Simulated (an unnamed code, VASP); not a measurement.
**As in VASP and in the unnamed code**

```
As
1.0
     1.89079    1.09165    3.36719
    -1.89079    1.09165    3.36719
     0.00000   -2.18330    3.36719
As
2
Direct
  0.76986 0.76986 0.76986
  0.23014 0.23014 0.23014
```

Alike in both runs: functional PBEsol; k mesh 10 × 10 × 10; occupations fermi-dirac, width 0.1 eV; no spin polarisation.

The unnamed code relaxed the structure, and its values are those at the end. VASP's run is a single point on that final structure, the one shown.

|  | VASP | unnamed code |
| --- | --- | --- |
| version | VASP 6.6.1 | unnamed code |
| potentials or method | VASP PAW PBE potentials, release 64 (As_d) | plane waves (420 eV) with PAW, scalar-relativistic |
| plane-wave cutoff (eV) | 510 | 420 |
| valence electrons in the cell | 30 | 30 |

VASP gave:

```
pressure (GPa)                     : 0.3
rms of the force components (eV/Å) : 0.006
```

Q: Estimate the unnamed code's values.

A: Pressure (GPa): 0.0; rms of the force components (eV/Å): 0.002.

VASP's potentials were made for PBE, not for PBEsol, and the unnamed code warns of the same on its side. With one functional, cell and mesh, what is left measures potentials, basis and numerics.
